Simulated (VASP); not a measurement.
# Sc2GaBiO2 in VASP: a series of runs

The runs below take Sc2GaBiO2 through single point, with PBE.

Program: VASP 6.6.1. These are calculated values, not measurements. Logs are shortened: lines on timing, memory, paths and dates and some standing lists are left out, and cuts for length are marked.

**1. The cell of the first run**

Symmetry: Cmmm, No. 65, orthorhombic system. The conventional cell has a = 6.004 Å, b = 6.014 Å, c = 6.175 Å, α = 90.00°, β = 90.00°, γ = 90.00°. Sc (site symmetry mmm) has 4 O at 2.12 Å within 2.8 Å. Sc (site symmetry mmm) has 4 O at 2.12 Å within 2.8 Å. Ga (site symmetry mmm) has 4 Bi at 3.00 to 3.01 Å and 2 Sc at 3.09 Å and 8 O at 3.75 Å within 4.0 Å. Bi (site symmetry mmm) has 4 Ga at 3.00 to 3.01 Å and 2 Sc at 3.09 Å and 8 O at 3.75 Å within 4.0 Å. Within 2.8 Å of O (site symmetry 2/m) lie 4 Sc at 2.12 Å.

The cell was generated, and may not be a known phase.

**2. Single point, PBE**

The input, INCAR:

```
PREC = Accurate ; ENCUT = 600
EDIFF = 1E-6 ; ISMEAR = 0
SIGMA = 0.15 ; LREAL = False
LASPH = True ; NELM = 120
ALGO = Normal ; ISIF = 2
LWAVE = False ; LCHARG = False
GGA = PE ; NBANDS = 40
GGA_COMPAT = False
```

The input, KPOINTS:

```
regular mesh
0
Gamma
  3 3 2
```

The input, POSCAR:

```
Sc2GaBiO2
1.0
    3.0018295966     -3.0070988650      0.0000000000
    3.0018295966      3.0070988650      0.0000000000
    0.0000000000      0.0000000000      6.1746587189
Sc Ga Bi O
2 1 1 2
Direct
    0.0000000000      0.0000000000      0.0000000000
    0.5000000000      0.5000000000      0.0000000000
    0.0000000000      0.0000000000      0.5000000000
    0.5000000000      0.5000000000      0.5000000000
    0.0000000000      0.5000000000      0.0000000000
    0.5000000000      0.0000000000      0.0000000000
```

Potentials or basis: VASP PAW PBE potentials, release 64 (Sc_sv, Ga_d, Bi_d, O).

Launch:

```sh
> cat potpaw_PBE.64/Sc_sv/POTCAR potpaw_PBE.64/Ga_d/POTCAR potpaw_PBE.64/Bi_d/POTCAR potpaw_PBE.64/O/POTCAR > POTCAR
> mpirun -np 1 vasp_std > vasp.out
```

OUTCAR:

```text
PREC = Accurate
   ENCUT = 600
   EDIFF = 1E-6
   ISMEAR = 0
   LREAL = False
   LASPH = True
   NELM = 120
   ISIF = 2
   GGA = PE

 ion  position               nearest neighbor table
   1  0.000  0.000  0.000-   5 2.12   6 2.12   5 2.12   6 2.12   2 3.00   2 3.00   2 3.01   2 3.01
                             3 3.09   3 3.09
   2  0.500  0.500  0.000-   5 2.12   6 2.12   6 2.12   5 2.12   1 3.00   1 3.00   1 3.01   1 3.01
                             4 3.09   4 3.09
   3  0.000  0.000  0.500-   4 3.00   4 3.00   4 3.01   4 3.01   1 3.09   1 3.09
   4  0.500  0.500  0.500-   3 3.00   3 3.00   3 3.01   3 3.01   2 3.09   2 3.09
   5  0.000  0.500  0.000-   1 2.12   2 2.12   1 2.12   2 2.12
   6  0.500  0.000  0.000-   1 2.12   2 2.12   2 2.12   1 2.12

  LATTYP: Found a base centered orthorhombic cell.
 ALAT       =     6.0036591932
 B/A-ratio  =     1.0017553523
 C/A-ratio  =     1.0284825504

  Lattice vectors:

 A1 = (   3.0018295966,  -3.0070988650,   0.0000000000)
 A2 = (   3.0018295966,   3.0070988650,   0.0000000000)
 A3 = (   0.0000000000,   0.0000000000,   6.1746587189)

Analysis of symmetry for initial positions (statically):
=====================================================================
 Subroutine PRICEL returns:
 Original cell was already a primitive cell.

 Routine SETGRP: Setting up the symmetry group for a
 base centered orthorhombic supercell.

 Subroutine GETGRP returns: Found  8 space group operations
 (whereof  8 operations were pure point group operations)
 out of a pool of  8 trial point group operations.

The static configuration has the point symmetry D_2h.

Analysis of symmetry for dynamics (positions and initial velocities):
=====================================================================
 Subroutine PRICEL returns:
 Original cell was already a primitive cell.

 Routine SETGRP: Setting up the symmetry group for a
 base centered orthorhombic supercell.

 Subroutine GETGRP returns: Found  8 space group operations
 (whereof  8 operations were pure point group operations)
 out of a pool of  8 trial point group operations.

The dynamic configuration has the point symmetry D_2h.

 Subroutine INISYM returns: Found  8 space group operations
 (whereof  8 operations are pure point group operations),
 and found     1 'primitive' translations

[... 85 lines left out ...]
   EDIFF  = 0.1E-05   stopping-criterion for ELM
   LREAL  =      F    real-space projection
   EDIFFG = 0.1E-04   stopping-criterion for IOM
   NSW    =      0    number of steps for IOM
   IBRION =     -1    ionic relax: 0-MD 1-quasi-New 2-CG
   NFREE  =      0    steps in history (QN), initial steepest desc. (CG)
   ISIF   =      2    stress and relaxation
   ISYM   =      2    0-nonsym 1-usesym 2-fastsym
   POTIM  = 0.5000    time-step for ionic-motion
   TEBEG  =    0.0;   TEEND  =   0.0 temperature during run
   PSTRESS=    0.0 pullay stress
   NELECT =      62.0000    total number of electrons
   NUPDOWN=      -1.0000    fix difference up-down
   EMIN   =  10.00;   EMAX   =-10.00  energy-range for DOS
   EFERMI =   0.00;   METHOD = LEGACY
   ISMEAR =     0;   SIGMA  =   0.15  broadening in eV -4-tet -1-fermi 0-gaus
   EFERMI_NEDOS =   21; number of points for ismear=-14 and -15
   IALGO  =     38    algorithm
   IMIX   =      4    mixing-type and parameters
     AMIX     =   0.40;   BMIX     =  1.00
     AMIX_MAG =   1.60;   BMIX_MAG =  1.00
  volume/ion in A,a.u.               =      18.58       125.38
  Fermi-wavevector in a.u.,A,eV,Ry     =   1.346314  2.544165 24.661410  1.812563
  Thomas-Fermi vector in A             =   2.474156
   LORBIT       =      0    0 simple, 1 ext, 2 COOP (PROOUT), +10 PAW based schemes
   GGA     = PE    functional components
   LHFCALC =     F    Hartree Fock is set to
   AEXX    =    0.0000 exact exchange contribution
   IVDW    =     0    specifies the selected vdW correction
   LEPSILON=     F    determine dielectric tensor
   LRPA    =     F    only Hartree local field effects (RPA)
 non-spin polarized calculation
 Gauss-broadening in eV      SIGMA  =   0.15
  energy-cutoff  :      600.00
  volume of cell :      111.47
 maximum number of plane-waves:      3739
 NGX is ok and might be reduce to    36

 number of electron      62.0000004 magnetization

 Free energy of the ion-electron system (eV)
  ---------------------------------------------------
  ext. energy  EPLUGINS =         0.00000000
  ---------------------------------------------------
  free energy    TOTEN  =       -40.38900722 eV

  energy without entropy =      -40.36886331  energy(sigma->0) =      -40.37893526

 E-fermi :   5.4772     XC(G=0): -10.2968

 val. band max:        4.8254700957   @ k =   0.3333   0.0000   0.5000
 cond. band min:       5.4802145799   @ k =   0.3333   0.0000   0.0000
 fundamental gap:      0.6547444842
 Fermi energy:         5.4771976047

 k-point     1 :       0.0000    0.0000    0.0000
  band No.  band energies     occupation
      1     -44.8589      2.00000
      2     -44.7229      2.00000
      3     -23.7044      2.00000
      4     -23.6983      2.00000
      5     -23.5182      2.00000
      6     -23.3883      2.00000
[... 333 lines left out ...]
     39       9.3920      0.00000
     40       9.5368      0.00000

------------------------ aborting loop because EDIFF is reached ----------------------------------------

  FORCE on cell =-STRESS in cart. coord.  units (eV):
  Direction    XX          YY          ZZ          XY          YZ          ZX
  --------------------------------------------------------------------------------------
  -------------------------------------------------------------------------------------
  Total        0.2393580     -0.0049550      0.0391605      0.0000000      0.0000000      0.0000000
  in kB        3.4401850     -0.0712154      0.5628370      0.0000000      0.0000000      0.0000000
  external PRESSURE =       1.3106022 kB  Pullay stress =       0.0000000 kB

 VOLUME and BASIS-vectors are now :
 -----------------------------------------------------------------------------
  energy-cutoff  :      600.00
  volume of cell :      111.47
      direct lattice vectors                 reciprocal lattice vectors
     3.001829597 -3.007098865  0.000000000     0.166565084 -0.166273216  0.000000000
     3.001829597  3.007098865  0.000000000     0.166565084  0.166273216  0.000000000
     0.000000000  0.000000000  6.174658719     0.000000000  0.000000000  0.161952271

 POSITION                                       TOTAL-FORCE (eV/Angst)
 -----------------------------------------------------------------------------------
      0.00000      0.00000      0.00000        -0.000000      0.000000      0.000000
      3.00183      0.00000      0.00000         0.000000     -0.000000      0.000000
      0.00000      0.00000      3.08733        -0.000000      0.000000      0.000000
      3.00183      0.00000      3.08733         0.000000      0.000000      0.000000
      1.50091      1.50355      0.00000        -0.000000      0.000000      0.000000
      1.50091     -1.50355      0.00000        -0.000000     -0.000000      0.000000
 -----------------------------------------------------------------------------------
    total drift:                                0.000000      0.000000     -0.000000

  FREE ENERGIE OF THE ION-ELECTRON SYSTEM (eV)
  ---------------------------------------------------
  free  energy   TOTEN  =       -40.3890072162 eV

  energy  without entropy=      -40.3688633065  energy(sigma->0) =      -40.37893526
```

OSZICAR:

```text
N       E                     dE             d eps       ncg     rms          rms(c)
DAV:   1     0.974268494423E+03    0.97427E+03   -0.31063E+04   640   0.227E+03
DAV:   2     0.126556738153E+03   -0.84771E+03   -0.82702E+03   672   0.686E+02
DAV:   3    -0.372729820984E+02   -0.16383E+03   -0.15758E+03   992   0.265E+02
DAV:   4    -0.483136982177E+02   -0.11041E+02   -0.10944E+02  1008   0.719E+01
DAV:   5    -0.485896757916E+02   -0.27598E+00   -0.27519E+00  1000   0.126E+01    0.191E+01
DAV:   6    -0.406561766685E+02    0.79335E+01   -0.43593E+01   960   0.387E+01    0.812E+00
DAV:   7    -0.404932073940E+02    0.16297E+00   -0.34916E+00   992   0.116E+01    0.515E+00
DAV:   8    -0.404228299578E+02    0.70377E-01   -0.71079E-01   928   0.692E+00    0.139E+00
DAV:   9    -0.403917343450E+02    0.31096E-01   -0.71606E-02   904   0.234E+00    0.657E-01
DAV:  10    -0.403887386942E+02    0.29957E-02   -0.28188E-02   952   0.109E+00    0.274E-01
DAV:  11    -0.403889889209E+02   -0.25023E-03   -0.27277E-03   952   0.351E-01    0.572E-02
DAV:  12    -0.403890086027E+02   -0.19682E-04   -0.30083E-04   936   0.140E-01    0.179E-02
DAV:  13    -0.403890073934E+02    0.12092E-05   -0.28510E-05   912   0.406E-02    0.433E-03
DAV:  14    -0.403890072162E+02    0.17725E-06   -0.31889E-06   696   0.119E-02
   1 F= -.40389007E+02 E0= -.40378935E+02  d E =-.201439E-01
```

It took 59 s on 1 thread of Intel Xeon 8481C, shared host; peak memory 0.26 GiB.

Results:

- Free energy: -40.3890 eV
- Pressure: 0.1 GPa
- Band gap on the k mesh: zero (bands 31 and 32 overlap by 1.42 eV)

Levels at points of the mesh, in eV from the Fermi level:
| k point | band 28 | band 29 | band 30 | band 31 | band 32 | band 33 | band 34 | band 35 |
| --- | --- | --- | --- | --- | --- | --- | --- | --- |
| (0.00, 0.00, 0.00) | -3.88 | -1.26 | -1.03 | -1.00 | -0.92 | 0.22 | 0.23 | 1.01 |
| (0.00, 0.00, 0.50) | -3.63 | -3.40 | -1.57 | -1.55 | -0.92 | 0.24 | 1.13 | 1.15 |

Caveat: the k points lie up to 0.51 Å⁻¹ apart, too coarse for converged energies and pressures of a metal; spin-orbit coupling is left out, which moves the levels of the heavy elements.

**3. Single point, PBE**

This run uses another cell than the first one, of 25.42 Å³/atom.

The input, INCAR:

```
SYSTEM = Sc2GaBiO2
PREC     = Accurate       ! precision mode
ENCUT    = 600            ! plane-wave cutoff, eV
EDIFF    = 1E-6           ! SCF threshold, eV
ISMEAR   = 0              ! smearing method
SIGMA    = 0.15           ! smearing width, eV
LREAL    = .FALSE.        ! projectors in reciprocal space
LASPH    = .TRUE.         ! aspherical terms in the spheres
NELM     = 120            ! most SCF steps
ALGO     = Normal         ! electronic algorithm
ISIF     = 2              ! what is computed and relaxed
LWAVE    = .FALSE.        ! write WAVECAR
LCHARG   = .FALSE.        ! write CHGCAR
GGA      = PE             ! functional
NBANDS   = 40             ! bands
GGA_COMPAT= .FALSE.
```

The input, KPOINTS:

```
Automatic mesh
0
G
  3 3 2
  0 0 0
```

The input, POSCAR:

```
Sc2GaBiO2
1.0
    5.3597028857      0.0000000000      0.0000000000
    0.0000000000      5.3597028857      0.0000000000
    0.0000000000      0.0000000000      5.3102334085
Sc Ga Bi O
2 1 1 2
Direct
    0.5000000000      0.0000000000      0.0000000000
    0.0000000000      0.5000000000      0.0000000000
    0.0000000000      0.0000000000      0.5000000000
    0.0000000000      0.0000000000      0.0000000000
    0.5000000000      0.5000000000      0.8596195037
    0.5000000000      0.5000000000      0.1403804963
```

Potentials or basis: VASP PAW PBE potentials, release 64 (Sc_sv, Ga_d, Bi_d, O).

Launch:

```sh
> cat potpaw_PBE.64/Sc_sv/POTCAR potpaw_PBE.64/Ga_d/POTCAR potpaw_PBE.64/Bi_d/POTCAR potpaw_PBE.64/O/POTCAR > POTCAR
> mpirun -np 1 vasp_std > vasp.out
```

OUTCAR:

```text
SYSTEM = Sc2GaBiO2
   PREC = Accurate
   ENCUT = 600
   EDIFF = 1E-6
   ISMEAR = 0
   LREAL = .FALSE.
   LASPH = .TRUE.
   NELM = 120
   ISIF = 2
   GGA = PE

 ion  position               nearest neighbor table
   1  0.500  0.000  0.000-   4 2.68   4 2.68
   2  0.000  0.500  0.000-   4 2.68   4 2.68
   3  0.000  0.000  0.500-   4 2.66   4 2.66
   4  0.000  0.000  0.000-   3 2.66   3 2.66   1 2.68   2 2.68   2 2.68   1 2.68
   5  0.500  0.500  0.860-   6 1.49
   6  0.500  0.500  0.140-   5 1.49

  LATTYP: Found a simple tetragonal cell.
 ALAT       =     5.3597028857
 C/A-ratio  =     0.9907701083

  Lattice vectors:

 A1 = (   5.3597028857,   0.0000000000,   0.0000000000)
 A2 = (   0.0000000000,   5.3597028857,   0.0000000000)
 A3 = (   0.0000000000,   0.0000000000,   5.3102334085)

Analysis of symmetry for initial positions (statically):
=====================================================================
 Subroutine PRICEL returns:
 Original cell was already a primitive cell.

 Routine SETGRP: Setting up the symmetry group for a
 simple tetragonal supercell.
[... 160 lines left out ...]
 cond. band min:       3.2397244224   @ k =   0.3333   0.3333   0.5000
 fundamental gap:      0.1329551060
 Fermi energy:         3.1739166291

 k-point     1 :       0.0000    0.0000    0.0000
  band No.  band energies     occupation
      1     -47.6480      2.00000
      2     -47.6420      2.00000
      3     -26.3649      2.00000
      4     -26.3649      2.00000
      5     -26.2869      2.00000
      6     -26.2869      2.00000
[... 247 lines left out ...]
     39       4.6476      0.00000
     40       5.0182      0.00000

------------------------ aborting loop because EDIFF is reached ----------------------------------------

  FORCE on cell =-STRESS in cart. coord.  units (eV):
  Direction    XX          YY          ZZ          XY          YZ          ZX
  --------------------------------------------------------------------------------------
  -------------------------------------------------------------------------------------
  Total        0.2932139      0.2932139      0.1726225      0.0000000      0.0000000      0.0000000
  in kB        3.0796414      3.0796414      1.8130633      0.0000000      0.0000000      0.0000000
  external PRESSURE =       2.6574487 kB  Pullay stress =       0.0000000 kB

 VOLUME and BASIS-vectors are now :
 -----------------------------------------------------------------------------
  energy-cutoff  :      600.00
  volume of cell :      152.54
      direct lattice vectors                 reciprocal lattice vectors
     5.359702886  0.000000000  0.000000000     0.186577507  0.000000000  0.000000000
     0.000000000  5.359702886  0.000000000     0.000000000  0.186577507  0.000000000
     0.000000000  0.000000000  5.310233409     0.000000000  0.000000000  0.188315639

 POSITION                                       TOTAL-FORCE (eV/Angst)
 -----------------------------------------------------------------------------------
      2.67985      0.00000      0.00000         0.000000     -0.000000     -0.000000
      0.00000      2.67985      0.00000         0.000000     -0.000000     -0.000000
      0.00000      0.00000      2.65512         0.000000     -0.000000     -0.000000
      0.00000      0.00000      0.00000         0.000000     -0.000000     -0.000000
      2.67985      2.67985      4.56478         0.000000      0.000000     -0.196015
      2.67985      2.67985      0.74545        -0.000000     -0.000000      0.196015
 -----------------------------------------------------------------------------------
    total drift:                                0.000000      0.000000      0.000000

  FREE ENERGIE OF THE ION-ELECTRON SYSTEM (eV)
  ---------------------------------------------------
  free  energy   TOTEN  =       -29.6798911263 eV

  energy  without entropy=      -29.6271240280  energy(sigma->0) =      -29.65350758
```

OSZICAR:

```text
N       E                     dE             d eps       ncg     rms          rms(c)
DAV:   1     0.103232034395E+04    0.10323E+04   -0.31002E+04   480   0.206E+03
DAV:   2     0.141143440355E+03   -0.89118E+03   -0.87205E+03   544   0.662E+02
DAV:   3    -0.199651485671E+02   -0.16111E+03   -0.15415E+03   736   0.262E+02
DAV:   4    -0.349226804731E+02   -0.14958E+02   -0.14750E+02   760   0.777E+01
DAV:   5    -0.354365638225E+02   -0.51388E+00   -0.49681E+00   768   0.137E+01    0.133E+01
DAV:   6    -0.300481118243E+02    0.53885E+01   -0.24024E+01   712   0.296E+01    0.551E+00
DAV:   7    -0.298273324214E+02    0.22078E+00   -0.28304E+00   736   0.116E+01    0.300E+00
DAV:   8    -0.297515412849E+02    0.75791E-01   -0.97674E-01   776   0.720E+00    0.196E+00
DAV:   9    -0.296925136547E+02    0.59028E-01   -0.53932E-01   712   0.572E+00    0.815E-01
DAV:  10    -0.296808702747E+02    0.11643E-01   -0.36924E-02   736   0.131E+00    0.325E-01
DAV:  11    -0.296809394326E+02   -0.69158E-04   -0.23617E-02   680   0.789E-01    0.246E-01
DAV:  12    -0.296798987561E+02    0.10407E-02   -0.60462E-03   744   0.491E-01    0.472E-02
DAV:  13    -0.296798927661E+02    0.59900E-05   -0.31735E-04   792   0.114E-01    0.201E-02
DAV:  14    -0.296798930646E+02   -0.29843E-06   -0.76924E-05   728   0.497E-02    0.122E-02
DAV:  15    -0.296798912737E+02    0.17909E-05   -0.17036E-05   704   0.220E-02    0.434E-03
DAV:  16    -0.296798911263E+02    0.14735E-06   -0.13806E-06   464   0.733E-03
   1 F= -.29679891E+02 E0= -.29653508E+02  d E =-.527671E-01
```

stdout:

```text
POSCAR found type information on POSCAR ScGaBiO
 POSCAR found :  4 types and       6 ions
 scaLAPACK will be used
 LDA part: xc-table for (Slater+PW92), standard interpolation
 POSCAR, INCAR and KPOINTS ok, starting setup
 FFT: planning ... GRIDC
 FFT: planning ... GRID_SOFT
 FFT: planning ... GRID
 WAVECAR not read
 entering main loop
```

Run time: 2.3 min. Hardware: 1 thread of Intel Xeon 8481C, shared host; peak memory 0.32 GiB.

Results:

| Property | Result |
| --- | --- |
| Free energy | -29.6799 eV |
| Pressure | 0.3 GPa |
| Largest force | 0.196 eV/Å |
| Band gap on the k mesh | zero (bands 31 and 32 overlap by 0.23 eV) |

Forces on the atoms (eV/Å):
```
Sc   0.000  0.000  0.000
Sc   0.000  0.000  0.000
Ga   0.000  0.000  0.000
Bi   0.000  0.000  0.000
O    0.000  0.000 -0.196
O    0.000  0.000  0.196
```

Levels at points of the mesh, in eV from the Fermi level:
| k point | band 29 | band 30 | band 31 | band 32 | band 33 | band 34 |
| --- | --- | --- | --- | --- | --- | --- |
| (0.00, 0.00, 0.00) | -1.97 | -1.97 | -0.60 | 0.55 | 0.55 | 0.69 |
| (0.00, 0.00, 0.50) | -1.84 | -0.58 | -0.17 | -0.17 | 0.60 | 0.94 |

Caveat: the k points lie up to 0.59 Å⁻¹ apart; spin-orbit coupling is left out, which moves the levels of the heavy elements.

The gap in the log of VASP goes by the Fermi energy; the results here count the filled bands.